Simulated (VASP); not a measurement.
Here is a VASP 6.6.1 calculation.

The input INCAR:

```
SYSTEM = CaC
PREC     = Accurate       ! precision mode
ENCUT    = 600            ! plane-wave cutoff, eV
EDIFF    = 1E-7           ! SCF threshold, eV
ISMEAR   = -1             ! smearing method
SIGMA    = 0.01           ! smearing width, eV
LREAL    = .FALSE.        ! projectors in reciprocal space
LASPH    = .TRUE.         ! aspherical terms in the spheres
NELM     = 120            ! most SCF steps
ALGO     = Normal         ! electronic algorithm
ISIF     = 3              ! what is computed and relaxed
LWAVE    = .FALSE.        ! write WAVECAR
LCHARG   = .FALSE.        ! write CHGCAR
GGA      = PE             ! functional
IBRION   = 2              ! ionic algorithm
NSW      = 80             ! ionic steps
EDIFFG   = -0.01          ! ionic threshold
PSTRESS  = 200.0        
GGA_COMPAT= .FALSE.      
NELMIN   = 4
```

Contents of KPOINTS:

```
regular mesh
0
G
  10 10 10
  0 0 0
```

Contents of POSCAR:

```
CaC
1.0
    0.0000000000      2.5426560000      2.5426560000
    2.5426560000      0.0000000000      2.5426560000
    2.5426560000      2.5426560000      0.0000000000
Ca C
1 1
Direct
    0.0000000000      0.0000000000      0.0000000000
    0.5000000000      0.5000000000      0.5000000000
```

Potentials or basis: VASP PAW PBE potentials, release 64 (Ca_sv, C).

Command:

```bash
$ cat potpaw_PBE.64/Ca_sv/POTCAR potpaw_PBE.64/C/POTCAR > POTCAR
$ mpirun -np 1 vasp_std > vasp.out
```

Predict the space group after relaxing (to 0.1 Å).

Fm-3m (No. 225).

What does it give for the relaxed cell?

a = 3.454 Å, b = 3.454 Å, c = 3.454 Å, α = 60.00°, β = 60.00°, γ = 60.00°.

Predict the relaxed volume.

14.56 Å³/atom.

Estimate the band gap on the k mesh.

zero (bands 7 and 8 overlap by 2.13 eV).

Final structure:
```yaml
crystal:
  lattice:
    - [0.00000, 2.44203, 2.44203]
    - [2.44203, 0.00000, 2.44203]
    - [2.44203, 2.44203, 0.00000]
  atoms:
    - { symbol: Ca, position: [0.00000, 0.00000, 0.00000] }
    - { symbol: C, position: [0.50000, 0.50000, 0.50000] }
```

Caveat: the cell is relaxed towards a set pressure, so the run minimises the enthalpy, not the energy.

The PBE cell relaxation behind this (2 atoms in its input) took 3.6 min on one MPI rank of Intel Xeon 8481C. The host was shared with other jobs, which can slow a run.
